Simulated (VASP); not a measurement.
# Sn2GeO3 (P6/mmm) in VASP: relaxation of cell and atoms with PBE

Aim: the relaxation of cell and atoms of Sn2GeO3 with PBE.

Program: VASP 6.6.1. These are calculated values, not measurements. Logs are shortened: lines on timing, memory, paths and dates and some standing lists are left out, and cuts for length are marked.

## Step 1: The cell of the first run

It takes space group P6/mmm (No. 191, hexagonal). The conventional cell has a = 5.568 Å, b = 5.568 Å, c = 3.696 Å, α = 90.00°, β = 90.00°, γ = 120.00°. Within 3.3 Å of Sn (site symmetry -6m2) lie 6 O at 2.45 Å and 3 Sn at 3.21 Å and 3 Ge at 3.21 Å. Within 4.2 Å of Ge (site symmetry 6/mmm) lie 6 Sn at 3.21 Å and 12 O at 3.34 Å and 2 Ge at 3.70 Å. Within 3.2 Å of O (site symmetry mmm) lie 4 Sn at 2.45 Å and 4 O at 2.78 Å.

The cell was generated, and may not be a known phase.

## Step 2: Relaxation of cell and atoms, PBE

INCAR reads:

```
ALGO     = Normal         # electronic algorithm
EDIFF    = 1E-7           # SCF threshold, eV
EDIFFG   = -0.08          # ionic threshold
ENCUT    = 600            # plane-wave cutoff, eV
GGA      = PE             # functional
GGA_COMPAT= F            
IBRION   = 2              # ionic algorithm
ISIF     = 3              # what is computed and relaxed
ISMEAR   = 0              # smearing method
LASPH    = T              # aspherical terms in the spheres
LCHARG   = F              # write CHGCAR
LREAL    = F              # projectors in reciprocal space
LWAVE    = F              # write WAVECAR
NELM     = 120            # most SCF steps
NELMIN   = 4            
NSW      = 36             # ionic steps
PREC     = Accurate       # precision mode
SIGMA    = 0.15           # smearing width, eV
```

KPOINTS reads:

```
k-points
0
Gamma
  3 3 3
```

POSCAR reads:

```
Sn2GeO3
1.0
    5.5675860700      0.0000000000      0.0000000000
   -2.7837930400      4.8216709800      0.0000000000
    0.0000000000      0.0000000000      3.6962492300
Sn Ge O
2 1 3
Direct
    0.6666666700      0.3333333300      0.0000000000
    0.3333333300      0.6666666700      0.0000000000
    0.0000000000      0.0000000000      0.0000000000
    0.0000000000      0.5000000000      0.5000000000
    0.5000000000      0.5000000000      0.5000000000
    0.5000000000      0.0000000000      0.5000000000
```

Potentials or basis: VASP PAW PBE potentials, release 64 (Sn_d, Ge_d, O).

Launch:

```sh
cat potpaw_PBE.64/Sn_d/POTCAR potpaw_PBE.64/Ge_d/POTCAR potpaw_PBE.64/O/POTCAR > POTCAR
mpirun -np 1 vasp_std > vasp.out
```

OUTCAR:

```text
EDIFF = 1E-7
   EDIFFG = -0.08
   ENCUT = 600
   GGA = PE
   IBRION = 2
   ISIF = 3
   ISMEAR = 0
   LASPH = T
   LREAL = F
   NELM = 120
   NELMIN = 4
   NSW = 36
   PREC = Accurate

 ion  position               nearest neighbor table
   1  0.667  0.333  0.000-   4 2.45   4 2.45   6 2.45   6 2.45   5 2.45   5 2.45   2 3.21   3 3.21
                             2 3.21   3 3.21   3 3.21   2 3.21
   2  0.333  0.667  0.000-   4 2.45   4 2.45   6 2.45   6 2.45   5 2.45   5 2.45   1 3.21   3 3.21
                             1 3.21   3 3.21   3 3.21   1 3.21
   3  0.000  0.000  0.000-   1 3.21   2 3.21   1 3.21   2 3.21   1 3.21   2 3.21
   4  0.000  0.500  0.500-   1 2.45   2 2.45   1 2.45   2 2.45
   5  0.500  0.500  0.500-   1 2.45   2 2.45   1 2.45   2 2.45
   6  0.500  0.000  0.500-   1 2.45   2 2.45   1 2.45   2 2.45

  LATTYP: Found a hexagonal cell.
 ALAT       =     5.5675860700
 C/A-ratio  =     0.6638872185

  Lattice vectors:

 A1 = (   5.5675860700,   0.0000000000,   0.0000000000)
 A2 = (  -2.7837930400,   4.8216709800,   0.0000000000)
 A3 = (   0.0000000000,   0.0000000000,   3.6962492300)

Analysis of symmetry for initial positions (statically):
=====================================================================
 Subroutine PRICEL returns:
 Original cell was already a primitive cell.

 Routine SETGRP: Setting up the symmetry group for a
 hexagonal supercell.

 Subroutine GETGRP returns: Found 24 space group operations
 (whereof 24 operations were pure point group operations)
 out of a pool of 24 trial point group operations.

The static configuration has the point symmetry D_6h.

Analysis of symmetry for dynamics (positions and initial velocities):
=====================================================================
 Subroutine PRICEL returns:
 Original cell was already a primitive cell.

 Routine SETGRP: Setting up the symmetry group for a
 hexagonal supercell.

 Subroutine GETGRP returns: Found 24 space group operations
 (whereof 24 operations were pure point group operations)
 out of a pool of 24 trial point group operations.

The dynamic configuration has the point symmetry D_6h.

 Subroutine INISYM returns: Found 24 space group operations
 (whereof 24 operations are pure point group operations),
 and found     1 'primitive' translations

----------------------------------------------------------------------------------------

                                     Primitive cell

  volume of cell :      99.2261

  direct lattice vectors                    reciprocal lattice vectors
     5.567586070  0.000000000  0.000000000     0.179611054  0.103698490  0.000000000
    -2.783793040  4.821670980  0.000000000     0.000000000  0.207396980  0.000000000
     0.000000000  0.000000000  3.696249230     0.000000000  0.000000000  0.270544527

  length of vectors
     5.567586070  5.567586077  3.696249230     0.207396980  0.207396980  0.270544527

  position of ions in fractional coordinates (direct lattice)
     0.666666670  0.333333330  0.000000000
     0.333333330  0.666666670  0.000000000
     0.000000000  0.000000000  0.000000000
     0.000000000  0.500000000  0.500000000
     0.500000000  0.500000000  0.500000000
     0.500000000  0.000000000  0.500000000

  ion indices of the primitive-cell ions
   primitive index   ion index
                 1           1
                 2           2
                 3           3
                 4           4
                 5           5
                 6           6

----------------------------------------------------------------------------------------

 KPOINTS: k-points

Automatic generation of k-mesh.
 Grid dimensions read from file:
 generate k-points for:    3    3    3

 Generating k-lattice:

  Cartesian coordinates                     Fractional coordinates (reciprocal lattice)
     0.059870351  0.034566163  0.000000000     0.333333333  0.000000000  0.000000000
     0.000000000  0.069132327  0.000000000     0.000000000  0.333333333  0.000000000
     0.000000000  0.000000000  0.090181509     0.000000000  0.000000000  0.333333333

  Length of vectors
     0.069132327  0.069132327  0.090181509

  Shift w.r.t. Gamma in fractional coordinates (k-lattice)
     0.000000000  0.000000000  0.000000000

 Subroutine IBZKPT returns following result:
 ===========================================

 Found      6 irreducible k-points:

 Following reciprocal coordinates:
            Coordinates               Weight
  0.000000  0.000000  0.000000      1.000000
  0.333333  0.000000  0.000000      6.000000
  0.333333  0.333333  0.000000      2.000000
  0.000000  0.000000  0.333333      2.000000
  0.333333  0.000000  0.333333     12.000000
  0.333333  0.333333  0.333333      4.000000
   k-points           NKPTS =      6   k-points in BZ     NKDIM =      6   number of bands    NBANDS=     36
   number of dos      NEDOS =    301   number of ions     NIONS =      6
   total plane-waves  NPLWV =  69120
   dimension x,y,z NGX =    48 NGY =   48 NGZ =   30
   dimension x,y,z NGXF=    96 NGYF=   96 NGZF=   60
   ions per type =               2   1   3
   NGX,Y,Z   is equivalent  to a cutoff of  14.33, 14.33, 13.49 a.u.
   NGXF,Y,Z  is equivalent  to a cutoff of  28.67, 28.67, 26.99 a.u.
 SYSTEM =  unknown system
   PREC   = accura    normal or accurate (medium, high low for compatibility)
   ISTART =      0    job   : 0-new  1-cont  2-samecut
   ICHARG =      2    charge: 1-file 2-atom 10-const
   ISPIN  =      1    spin polarized calculation?
   LNONCOLLINEAR =      F non collinear calculations
   LSORBIT =      F    spin-orbit coupling
   LASPH  =      T    aspherical Exc in radial PAW
   ENCUT  =  600.0 eV  44.10 Ry    6.64 a.u.  11.12 11.12  7.38*2*pi/ulx,y,z
   NELM   =    120;   NELMIN=  4; NELMDL= -5     # of ELM steps
   EDIFF  = 0.1E-06   stopping-criterion for ELM
   LREAL  =      F    real-space projection
   EDIFFG = -.8E-01   stopping-criterion for IOM
   NSW    =     36    number of steps for IOM
   IBRION =      2    ionic relax: 0-MD 1-quasi-New 2-CG
   NFREE  =      1    steps in history (QN), initial steepest desc. (CG)
   ISIF   =      3    stress and relaxation
   ISYM   =      2    0-nonsym 1-usesym 2-fastsym
   POTIM  = 0.5000    time-step for ionic-motion
   TEBEG  =    0.0;   TEEND  =   0.0 temperature during run
   PSTRESS=    0.0 pullay stress
   NELECT =      60.0000    total number of electrons
   NUPDOWN=      -1.0000    fix difference up-down
   EMIN   =  10.00;   EMAX   =-10.00  energy-range for DOS
   EFERMI =   0.00;   METHOD = LEGACY
   ISMEAR =     0;   SIGMA  =   0.15  broadening in eV -4-tet -1-fermi 0-gaus
   EFERMI_NEDOS =   21; number of points for ismear=-14 and -15
   IALGO  =     38    algorithm
   IMIX   =      4    mixing-type and parameters
     AMIX     =   0.40;   BMIX     =  1.00
     AMIX_MAG =   1.60;   BMIX_MAG =  1.00
  volume/ion in A,a.u.               =      16.54       111.60
  Fermi-wavevector in a.u.,A,eV,Ry     =   1.384363  2.616067 26.075035  1.916461
  Thomas-Fermi vector in A             =   2.508874
   LORBIT       =      0    0 simple, 1 ext, 2 COOP (PROOUT), +10 PAW based schemes
   GGA     = PE    functional components
   LHFCALC =     F    Hartree Fock is set to
   AEXX    =    0.0000 exact exchange contribution
   IVDW    =     0    specifies the selected vdW correction
   LEPSILON=     F    determine dielectric tensor
   LRPA    =     F    only Hartree local field effects (RPA)
 conjugate gradient relaxation of ions
 non-spin polarized calculation
 Gauss-broadening in eV      SIGMA  =   0.15
  energy-cutoff  :      600.00
  volume of cell :       99.23
 maximum number of plane-waves:      3375
 NGX is ok and might be reduce to    48

--------------------------------------- Ionic step        1  -------------------------------------------

 number of electron      59.9999985 magnetization

 Free energy of the ion-electron system (eV)
  ---------------------------------------------------
  ext. energy  EPLUGINS =         0.00000000
  ---------------------------------------------------
  free energy    TOTEN  =       -28.06630768 eV

  energy without entropy =      -27.99375850  energy(sigma->0) =      -28.03003309

------------------------ aborting loop because EDIFF is reached ----------------------------------------

  FORCE on cell =-STRESS in cart. coord.  units (eV):
  Direction    XX          YY          ZZ          XY          YZ          ZX
  --------------------------------------------------------------------------------------
  -------------------------------------------------------------------------------------
  Total        2.7088310      2.7088310    -17.8761941     -0.0000000      0.0000000      0.0000000
  in kB       43.7387873     43.7387874   -288.6422388     -0.0000000      0.0000000      0.0000000
  external PRESSURE =     -67.0548880 kB  Pullay stress =       0.0000000 kB

 VOLUME and BASIS-vectors are now :
 -----------------------------------------------------------------------------
  energy-cutoff  :      600.00
  volume of cell :       99.23
      direct lattice vectors                 reciprocal lattice vectors
     5.567586070  0.000000000  0.000000000     0.179611054  0.103698490  0.000000000
    -2.783793040  4.821670980  0.000000000     0.000000000  0.207396980  0.000000000
     0.000000000  0.000000000  3.696249230     0.000000000  0.000000000  0.270544527
[... 201 lines left out ...]
 POSITION                                       TOTAL-FORCE (eV/Angst)
 -----------------------------------------------------------------------------------
      2.95121      1.70388      0.00000         0.000000     -0.000000      0.000000
     -0.00000      3.40777      0.00000        -0.000000      0.000000     -0.000000
      0.00000      0.00000      0.00000         0.000000      0.000000      0.000000
     -1.47561      2.55583      1.59373         0.000000      0.000000      0.000000
      1.47561      2.55583      1.59373         0.000000     -0.000000      0.000000
      2.95121     -0.00000      1.59373         0.000000     -0.000000      0.000000
 -----------------------------------------------------------------------------------
    total drift:                               -0.000000      0.000000     -0.000000

  FREE ENERGIE OF THE ION-ELECTRON SYSTEM (eV)
  ---------------------------------------------------
  free  energy   TOTEN  =       -29.6264040168 eV

  energy  without entropy=      -29.5521464128  energy(sigma->0) =      -29.58927521

--------------------------------------- Ionic step        7  -------------------------------------------

 number of electron      60.0000000 magnetization

 Free energy of the ion-electron system (eV)
  ---------------------------------------------------
  ext. energy  EPLUGINS =         0.00000000
  ---------------------------------------------------
  free energy    TOTEN  =       -29.62852010 eV

  energy without entropy =      -29.55225066  energy(sigma->0) =      -29.59038538

 E-fermi :   6.7255     XC(G=0): -10.7197

 val. band max:        6.7006065562   @ k =   0.0000   0.0000   0.3333
 cond. band min:       6.7308266630   @ k =   0.3333   0.3333   0.3333
 fundamental gap:      0.0302201068
 Fermi energy:         6.7255491162

 k-point     1 :       0.0000    0.0000    0.0000
  band No.  band energies     occupation
      1     -18.5399      2.00000
      2     -18.5399      2.00000
      3     -18.4304      2.00000
      4     -18.4259      2.00000
      5     -18.4259      2.00000
      6     -15.1631      2.00000
[... 245 lines left out ...]
 POSITION                                       TOTAL-FORCE (eV/Angst)
 -----------------------------------------------------------------------------------
      2.95701      1.70723      0.00000         0.000000     -0.000000     -0.000000
     -0.00000      3.41446      3.16526        -0.000000      0.000000      0.000000
      0.00000     -0.00000      3.16526        -0.000000     -0.000000     -0.000000
     -1.47850      2.56084      1.58263        -0.000000      0.000000     -0.000000
      1.47850      2.56084      1.58263         0.000000     -0.000000     -0.000000
     -0.00000      5.12168      1.58263        -0.000000      0.000000     -0.000000
 -----------------------------------------------------------------------------------
    total drift:                               -0.000000      0.000000      0.000000

  FREE ENERGIE OF THE ION-ELECTRON SYSTEM (eV)
  ---------------------------------------------------
  free  energy   TOTEN  =       -29.6285200999 eV

  energy  without entropy=      -29.5522506637  energy(sigma->0) =      -29.59038538

 reached required accuracy - stopping structural energy minimisation
```

Wall time 3.9 min (1 thread of Intel Xeon 8481C, shared host); peak memory 0.28 GiB.

Results:

| Item | Value |
| --- | --- |
| Free energy | -29.6285 eV |
| Relaxed volume | 15.98 Å³/atom |
| Relaxed cell | a = 5.914 Å, b = 5.914 Å, c = 3.165 Å, α = 90.00°, β = 90.00°, γ = 120.00° |
| Space group after relaxing (to 0.1 Å) | P6/mmm (No. 191) |
| Energy gained by relaxing | 260.4 meV/atom |
| Ionic steps | 7 |
| Pressure after relaxing | 0.1 GPa |
| Band gap on the k mesh | zero (bands 30 and 31 overlap by 0.76 eV) |

Stress tensor (GPa, compression positive):
```
0.04 0.00 0.00
0.00 0.04 0.00
0.00 0.00 0.33
```

Step by step:
| step | energy change (eV) | largest force (eV/Å) | pressure (GPa) | volume (Å³) |
| --- | --- | --- | --- | --- |
| 1 | 0.0000 | 0.0000 | -6.71 | 99.23 |
| 2 | -1.4235 | 0.0000 | 6.32 | 88.71 |
| 3 | -1.4357 | 0.0000 | 4.94 | 89.40 |
| 4 | -1.5541 | 0.0000 | 0.56 | 94.57 |
| 5 | -1.5600 | 0.0000 | -0.60 | 96.36 |
| 6 | -1.5601 | 0.0000 | -0.49 | 96.17 |
| 7 | -1.5622 | 0.0000 | 0.14 | 95.87 |

Final structure:
```
Sn Ge O
1.0
     5.91401    0.00000    0.00000
    -2.95701    5.12168    0.00000
     0.00000    0.00000    3.16526
Sn Ge O
2 1 3
Direct
  0.66667 0.33333 0.00000
  0.33333 0.66667 0.00000
  0.00000 0.00000 0.00000
  0.00000 0.50000 0.50000
  0.50000 0.50000 0.50000
  0.50000 0.00000 0.50000
```

Caveat: the k points lie up to 0.66 Å⁻¹ apart in the final cell, too coarse for converged energies and pressures of a metal; spin-orbit coupling is left out, which moves the levels of the heavy elements.

The gap in the log of VASP goes by the Fermi energy; the results here count the filled bands.